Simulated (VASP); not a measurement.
Here is a VASP 6.6.1 calculation.

Contents of INCAR:

```
PREC     = Accurate       # precision mode
ENCUT    = 1000           # plane-wave cutoff, eV
EDIFF    = 1E-6           # SCF threshold, eV
ISMEAR   = 0              # smearing method
SIGMA    = 0.1            # smearing width, eV
LREAL    = False          # projectors in reciprocal space
LASPH    = True           # aspherical terms in the spheres
NELM     = 120            # most SCF steps
ALGO     = Normal         # electronic algorithm
ISIF     = 2              # what is computed and relaxed
LWAVE    = False          # write WAVECAR
LCHARG   = True           # write CHGCAR
LDIPOL   = True         
IDIPOL   = 3            
DIPOL    = 0.5 0.5 0.339
GGA      = PE             # functional
LELF     = True           # ELF
LVHAR    = True         
LVACPOTAV= True         
NBANDS   = 38             # bands
GGA_COMPAT= False        
NELMDL   = -8
```

The input KPOINTS:

```
regular mesh
0
Gamma
  9 9 1
```

POSCAR

```
Ti3N3O
1.0
    3.0028555065      0.0000000000      0.0000000000
    0.0000000000      3.0028555065      0.0000000000
    0.0000000000      0.0000000000     19.7584945265
Ti N O
3 3 1
Direct
    0.5000000000      0.5000000000      0.2024445736
    0.0000000000      0.0000000000      0.3072496201
    0.5000000000      0.5000000000      0.4359227045
    0.0000000000      0.0000000000      0.2024445736
    0.5000000000      0.5000000000      0.3055678856
    0.0000000000      0.0000000000      0.4055984990
    0.5000000000      0.5000000000      0.5168845566
```

Potentials or basis: VASP PAW PBE potentials, release 64 (Ti_sv, N_h, O_h).

Command:

```console
$ cat potpaw_PBE.64/Ti_sv/POTCAR potpaw_PBE.64/N_h/POTCAR potpaw_PBE.64/O_h/POTCAR > POTCAR
$ mpirun -np 1 vasp_std > vasp.out
```

Q: Estimate the largest force.

A: 2.606 eV/Å.

Q: What does it give for the band gap on the k mesh?

A: Zero (an odd number of electrons rules out a gap without spin polarisation).

Forces in eV/Å, atoms in the order of the input:
```
Ti   0.000  0.000  0.774
Ti   0.000  0.000  2.606
Ti   0.000  0.000 -0.263
N    0.000  0.000 -1.787
N    0.000  0.000 -1.631
N    0.000  0.000  0.053
O    0.000  0.000  0.247
```

Caveat: an odd number of electrons without spin polarisation forces a metal; a magnetic or distorted state may lie lower.

Cost: the PBE single point behind this (7 atoms in its input) took 13 min of wall time on one MPI rank of AMD EPYC 7R43 (Zen 3). The host was shared, so the time is rough.
